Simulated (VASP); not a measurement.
# RbLa2MoSe4 (P1) in VASP: further runs

RbLa2MoSe4 is run at these levels: PBE; tasks: single point.

Program: VASP 6.6.1. These are calculated values, not measurements. Logs are shortened: lines on timing, memory, paths and dates and some standing lists are left out, and cuts for length are marked.

### Step 1. The cell of the first run

The typed cell holds 8 atoms: a = 7.286 Å, b = 4.261 Å, c = 8.029 Å, α = 89.41°, β = 73.90°, γ = 89.61°.

### Step 2. Single point, PBE

INCAR reads:

```
ALGO = Normal
EDIFF = 1E-6
ENCUT = 520
GGA = PE
ISIF = 2
ISMEAR = -1
LASPH = True
LCHARG = False
LREAL = False
LWAVE = False
NBANDS = 44
NELM = 100
PREC = Accurate
SIGMA = 0.1
```

KPOINTS reads:

```
k-points
0
Gamma
  2 4 2
```

POSCAR reads:

```
RbLa2MoSe4
1.0
    6.2970800000      3.6644000000     -0.0970640000
   -2.1179950000      3.6972550000      0.0185580000
    1.9959190000      1.2001600000      7.6835270000
Se La Rb Mo
4 2 1 1
Direct
    0.2631520510      0.5257403564      0.6853123443
    0.7354868411      0.0222687911      0.7285108819
    0.2554499462      0.0512376900      0.3093449303
    0.7396435243      0.4846268667      0.2637666340
    0.9951181367      0.5157066397      0.4800302860
    0.4864088804      0.9657278658      0.5072541313
    0.9847101051      0.0027995083      0.9953896106
    0.5213749596      0.4806232234      0.9856360670
```

Potentials or basis: VASP PAW PBE potentials, release 64 (Se, La, Rb_sv, Mo_sv).

Started as:

```
$ cat potpaw_PBE.64/Se/POTCAR potpaw_PBE.64/La/POTCAR potpaw_PBE.64/Rb_sv/POTCAR potpaw_PBE.64/Mo_sv/POTCAR > POTCAR
$ mpirun -np 1 vasp_std > vasp.out
```

OUTCAR:

```text
EDIFF = 1E-6
   ENCUT = 520
   GGA = PE
   ISIF = 2
   ISMEAR = -1
   LASPH = True
   LREAL = False
   NELM = 100
   PREC = Accurate

 ion  position               nearest neighbor table
   1  0.263  0.526  0.685-   6 2.63   5 2.88   6 3.02   7 3.42   7 3.52
   2  0.735  0.022  0.729-   6 2.88   8 2.96   5 3.14   7 3.17   5 3.19
   3  0.255  0.051  0.309-   6 2.64   5 2.82   5 3.04   7 3.61
   4  0.740  0.485  0.264-   5 2.88   6 3.08   8 3.08   7 3.16   6 3.17   7 3.24
   5  0.995  0.516  0.480-   3 2.82   4 2.88   1 2.88   3 3.04   2 3.14   2 3.19   7 4.41   7 4.50
                             7 4.63   7 4.64
   6  0.486  0.966  0.507-   1 2.63   3 2.64   2 2.88   1 3.02   4 3.08   4 3.17   7 4.56   7 4.67

   7  0.985  0.003  0.995-   4 3.16   2 3.17   4 3.24   1 3.42   1 3.52   3 3.61   8 3.95   8 4.07
                             8 4.40   5 4.41   8 4.47   5 4.50   6 4.56   5 4.63   5 4.64   6 4.67
   8  0.521  0.481  0.986-   2 2.96   4 3.08   7 3.95   7 4.07   7 4.40   7 4.47

  LATTYP: Found a triclinic cell.
 ALAT       =     8.4159334095
 B/A-ratio  =     0.5062990353
 C/A-ratio  =     1.0961958674
 COS(alpha) =     0.0036455634
 COS(beta)  =     0.4767210511
 COS(gamma) =     0.5004642534

  Lattice vectors:

 A1 = (   8.4150750000,  -0.0328550000,  -0.1156220000)
 A2 = (   2.1179950000,  -3.6972550000,  -0.0185580000)
 A3 = (   4.3011610000,   2.4642400000,  -7.7805910000)

Analysis of symmetry for initial positions (statically):
=====================================================================
 Subroutine PRICEL returns:
 Original cell was already a primitive cell.

 Routine SETGRP: Setting up the symmetry group for a
 triclinic supercell.

 Subroutine GETGRP returns: Found  1 space group operations
 (whereof  1 operations were pure point group operations)
 out of a pool of  2 trial point group operations.

The static configuration has the point symmetry C_1 .

Analysis of symmetry for dynamics (positions and initial velocities):
=====================================================================
 Subroutine PRICEL returns:
 Original cell was already a primitive cell.

 Routine SETGRP: Setting up the symmetry group for a
 triclinic supercell.

 Subroutine GETGRP returns: Found  1 space group operations
 (whereof  1 operations were pure point group operations)
 out of a pool of  2 trial point group operations.

The dynamic configuration has the point symmetry C_1 .

 Subroutine INISYM returns: Found  1 space group operations
 (whereof  1 operations are pure point group operations),
 and found     1 'primitive' translations

----------------------------------------------------------------------------------------

                                     Primitive cell

  volume of cell :     239.4789

  direct lattice vectors                    reciprocal lattice vectors
     6.297080000  3.664400000 -0.097064000     0.118531045  0.068109178 -0.041428926
    -2.117995000  3.697255000  0.018558000    -0.118056358  0.202846735 -0.001017451
     1.995919000  1.200160000  7.683527000     0.001782513  0.000370470  0.129627660

  length of vectors
     7.286320423  4.260978967  8.028739866     0.142845457  0.234702230  0.129640444

  position of ions in fractional coordinates (direct lattice)
     0.263152051  0.525740356  0.685312344
     0.735486841  0.022268791  0.728510882
     0.255449946  0.051237690  0.309344930
     0.739643524  0.484626867  0.263766634
     0.995118137  0.515706640  0.480030286
     0.486408880  0.965727866  0.507254131
     0.984710105  0.002799508  0.995389611
     0.521374960  0.480623223  0.985636067

  ion indices of the primitive-cell ions
   primitive index   ion index
                 1           1
                 2           2
                 3           3
                 4           4
                 5           5
                 6           6
                 7           7
                 8           8

----------------------------------------------------------------------------------------

 KPOINTS: k-points

Automatic generation of k-mesh.
 Grid dimensions read from file:
 generate k-points for:    2    4    2

 Generating k-lattice:

  Cartesian coordinates                     Fractional coordinates (reciprocal lattice)
     0.059265522  0.034054589 -0.020714463     0.500000000 -0.000000000  0.000000000
    -0.029514090  0.050711684 -0.000254363    -0.000000000  0.250000000 -0.000000000
     0.000891257  0.000185235  0.064813830    -0.000000000  0.000000000  0.500000000

  Length of vectors
     0.071422729  0.058675558  0.064820222

  Shift w.r.t. Gamma in fractional coordinates (k-lattice)
     0.000000000  0.000000000  0.000000000

 Subroutine IBZKPT returns following result:
 ===========================================

 Found     12 irreducible k-points:

 Following reciprocal coordinates:
            Coordinates               Weight
  0.000000  0.000000  0.000000      1.000000
  0.500000  0.000000  0.000000      1.000000
  0.000000  0.250000 -0.000000      2.000000
  0.500000  0.250000  0.000000      2.000000
  0.000000  0.500000 -0.000000      1.000000
  0.500000  0.500000  0.000000      1.000000
 -0.000000  0.000000  0.500000      1.000000
  0.500000  0.000000  0.500000      1.000000
  0.000000  0.250000  0.500000      2.000000
  0.500000  0.250000  0.500000      2.000000
  0.000000  0.500000  0.500000      1.000000
  0.500000  0.500000  0.500000      1.000000
   k-points           NKPTS =     12   k-points in BZ     NKDIM =     12   number of bands    NBANDS=     44
   number of dos      NEDOS =    301   number of ions     NIONS =      8
   total plane-waves  NPLWV = 103680
   dimension x,y,z NGX =    54 NGY =   32 NGZ =   60
   dimension x,y,z NGXF=   108 NGYF=   64 NGZF=  120
   ions per type =               4   2   1   1
   NGX,Y,Z   is equivalent  to a cutoff of  12.32, 12.49, 12.42 a.u.
   NGXF,Y,Z  is equivalent  to a cutoff of  24.64, 24.97, 24.85 a.u.
 SYSTEM =  unknown system
   PREC   = accura    normal or accurate (medium, high low for compatibility)
   ISTART =      0    job   : 0-new  1-cont  2-samecut
   ICHARG =      2    charge: 1-file 2-atom 10-const
   ISPIN  =      1    spin polarized calculation?
   LNONCOLLINEAR =      F non collinear calculations
   LSORBIT =      F    spin-orbit coupling
   LASPH  =      T    aspherical Exc in radial PAW
   ENCUT  =  520.0 eV  38.22 Ry    6.18 a.u.  13.55  7.92 14.93*2*pi/ulx,y,z
   NELM   =    100;   NELMIN=  2; NELMDL= -5     # of ELM steps
   EDIFF  = 0.1E-05   stopping-criterion for ELM
   LREAL  =      F    real-space projection
   EDIFFG = 0.1E-04   stopping-criterion for IOM
   NSW    =      0    number of steps for IOM
   IBRION =     -1    ionic relax: 0-MD 1-quasi-New 2-CG
   NFREE  =      0    steps in history (QN), initial steepest desc. (CG)
   ISIF   =      2    stress and relaxation
   ISYM   =      2    0-nonsym 1-usesym 2-fastsym
   POTIM  = 0.5000    time-step for ionic-motion
   TEBEG  =    0.0;   TEEND  =   0.0 temperature during run
   PSTRESS=    0.0 pullay stress
   NELECT =      69.0000    total number of electrons
   NUPDOWN=      -1.0000    fix difference up-down
   EMIN   =  10.00;   EMAX   =-10.00  energy-range for DOS
   EFERMI =   0.00;   METHOD = LEGACY
   ISMEAR =    -1;   SIGMA  =   0.10  broadening in eV -4-tet -1-fermi 0-gaus
   EFERMI_NEDOS =   21; number of points for ismear=-14 and -15
   IALGO  =     38    algorithm
   IMIX   =      4    mixing-type and parameters
     AMIX     =   0.40;   BMIX     =  1.00
     AMIX_MAG =   1.60;   BMIX_MAG =  1.00
  volume/ion in A,a.u.               =      29.93       202.01
  Fermi-wavevector in a.u.,A,eV,Ry     =   1.081273  2.043310 15.907275  1.169152
  Thomas-Fermi vector in A             =   2.217285
   LORBIT       =      0    0 simple, 1 ext, 2 COOP (PROOUT), +10 PAW based schemes
   GGA     = PE    functional components
   LHFCALC =     F    Hartree Fock is set to
   AEXX    =    0.0000 exact exchange contribution
   IVDW    =     0    specifies the selected vdW correction
   LEPSILON=     F    determine dielectric tensor
   LRPA    =     F    only Hartree local field effects (RPA)
 non-spin polarized calculation
  energy-cutoff  :      520.00
  volume of cell :      239.48
 maximum number of plane-waves:      6476
   NGX = 27   NGY = 15   NGZ = 29

 number of electron      68.9999997 magnetization

 Free energy of the ion-electron system (eV)
  ---------------------------------------------------
  ext. energy  EPLUGINS =         0.00000000
  ---------------------------------------------------
  free energy    TOTEN  =       -41.51547435 eV

  energy without entropy =      -41.26721352  energy(sigma->0) =      -41.39134393

 E-fermi :   4.9949     XC(G=0):  -9.1359

 val. band max:        4.9712097987   @ k =   0.0000   0.0000   0.0000
 cond. band min:       5.0001116856   @ k =   0.5000   0.0000   0.5000
 fundamental gap:      0.0289018868
 Fermi energy:         4.9949258313

 k-point     1 :       0.0000    0.0000    0.0000
  band No.  band energies     occupation
      1     -56.0649      2.00000
      2     -30.2462      2.00000
      3     -30.1515      2.00000
      4     -30.0105      2.00000
      5     -28.1762      2.00000
      6     -27.5282      2.00000
[... 36 lines left out ...]
     43       6.6952      0.00000
     44       6.7577      0.00000

 k-point     2 :       0.5000    0.0000    0.0000
  band No.  band energies     occupation
      1     -56.0649      2.00000
      2     -30.2462      2.00000
      3     -30.1515      2.00000
      4     -30.0105      2.00000
      5     -28.1755      2.00000
      6     -27.5292      2.00000
[... 36 lines left out ...]
     43       6.7011      0.00000
     44       6.7730      0.00000

 k-point     3 :       0.0000    0.2500   -0.0000
  band No.  band energies     occupation
      1     -56.0648      2.00000
      2     -30.2459      2.00000
      3     -30.1549      2.00000
      4     -30.0102      2.00000
      5     -28.1672      2.00000
      6     -27.5185      2.00000
[... 412 lines left out ...]
     43       6.7118      0.00000
     44       6.7852      0.00000

 k-point    12 :       0.5000    0.5000    0.5000
  band No.  band energies     occupation
      1     -56.0647      2.00000
      2     -30.2456      2.00000
      3     -30.1582      2.00000
      4     -30.0099      2.00000
      5     -28.1580      2.00000
      6     -27.5088      2.00000
[... 36 lines left out ...]
     43       6.7229      0.00000
     44       6.7891      0.00000

------------------------ aborting loop because EDIFF is reached ----------------------------------------

  FORCE on cell =-STRESS in cart. coord.  units (eV):
  Direction    XX          YY          ZZ          XY          YZ          ZX
  --------------------------------------------------------------------------------------
  -------------------------------------------------------------------------------------
  Total        7.0025375      4.8070635     -2.0573137      3.1977551      0.5973120      3.2619638
  in kB       46.8488293     32.1605272    -13.7639730     21.3938282      3.9961755     21.8234014
  external PRESSURE =      21.7484611 kB  Pullay stress =       0.0000000 kB

 VOLUME and BASIS-vectors are now :
 -----------------------------------------------------------------------------
  energy-cutoff  :      520.00
  volume of cell :      239.48
      direct lattice vectors                 reciprocal lattice vectors
     6.297080000  3.664400000 -0.097064000     0.118531045  0.068109178 -0.041428926
    -2.117995000  3.697255000  0.018558000    -0.118056358  0.202846735 -0.001017451
     1.995919000  1.200160000  7.683527000     0.001782513  0.000370470  0.129627660

 POSITION                                       TOTAL-FORCE (eV/Angst)
 -----------------------------------------------------------------------------------
      1.91140      3.73058      5.24983         0.489926     -1.587849      2.082906
      6.03830      3.65178      5.52656         0.038552      0.149401      1.415921
      2.11749      1.49677      2.35302        -1.492135     -1.086039     -2.649866
      4.15761      4.81870      1.96386        -0.942141     -0.391362     -0.434141
      6.13218      6.12932      3.60131        -0.546538      0.101173      0.603645
      2.02999      5.96173      3.86821         1.339232      2.296971     -0.368495
      8.18159      4.81335      7.55258         0.499271      0.233272     -0.156411
      4.23243      4.87043      7.53147         0.613833      0.284434     -0.493559
 -----------------------------------------------------------------------------------
    total drift:                               -0.000632     -0.001533     -0.000042

  FREE ENERGIE OF THE ION-ELECTRON SYSTEM (eV)
  ---------------------------------------------------
  free  energy   TOTEN  =       -41.5154743471 eV

  energy  without entropy=      -41.2672135222  energy(sigma->0) =      -41.39134393
```

Wall time 2.9 min (1 thread of Intel Xeon 6975P-C (Granite Rapids), shared host); peak memory 0.4 GiB.

What came out:

* Free energy: -41.5155 eV
* Pressure: 2.2 GPa
* Largest force: 3.229 eV/Å
* Band gap on the k mesh: zero (an odd number of electrons rules out a gap without spin polarisation)

Forces in eV/Å, atoms in the order of the input:
```
Se   0.490 -1.588  2.083
Se   0.039  0.149  1.416
Se  -1.492 -1.086 -2.650
Se  -0.942 -0.391 -0.434
La  -0.547  0.101  0.604
La   1.339  2.297 -0.368
Rb   0.499  0.233 -0.156
Mo   0.614  0.284 -0.494
```

Levels at points of the mesh, in eV from the Fermi level:
| k point | band 32 | band 33 | band 34 | band 35 | band 36 | band 37 |
| --- | --- | --- | --- | --- | --- | --- |
| (0.00, 0.00, 0.00) | -1.83 | -0.80 | -0.29 | -0.02 | 0.14 | 0.30 |
| (0.50, 0.00, 0.00) | -2.06 | -0.67 | -0.18 | 0.01 | 0.21 | 0.62 |
| (0.00, 0.50, 0.00) | -2.15 | -0.21 | -0.14 | 0.13 | 0.32 | 0.34 |
| (0.50, 0.50, 0.00) | -2.16 | -0.35 | -0.30 | 0.27 | 0.47 | 0.53 |
| (0.00, 0.00, 0.50) | -1.98 | -0.69 | -0.08 | 0.01 | 0.22 | 0.49 |
| (0.50, 0.00, 0.50) | -2.00 | -0.76 | -0.07 | 0.01 | 0.14 | 0.18 |
| (0.00, 0.50, 0.50) | -2.13 | -0.37 | -0.27 | 0.24 | 0.35 | 0.68 |
| (0.50, 0.50, 0.50) | -2.05 | -0.66 | -0.53 | 0.22 | 0.32 | 0.40 |

Caveat: the k points lie up to 0.45 Å⁻¹ apart, too coarse for converged energies and pressures of a metal; spin-orbit coupling is left out, which moves the levels of the heavy elements; forces of over 1 eV/Å act on the atoms, so gaps and moduli don't describe the material at rest.

(Continued in part 2 of 2.)

The gap in the log of VASP goes by the Fermi energy; the results here count the filled bands.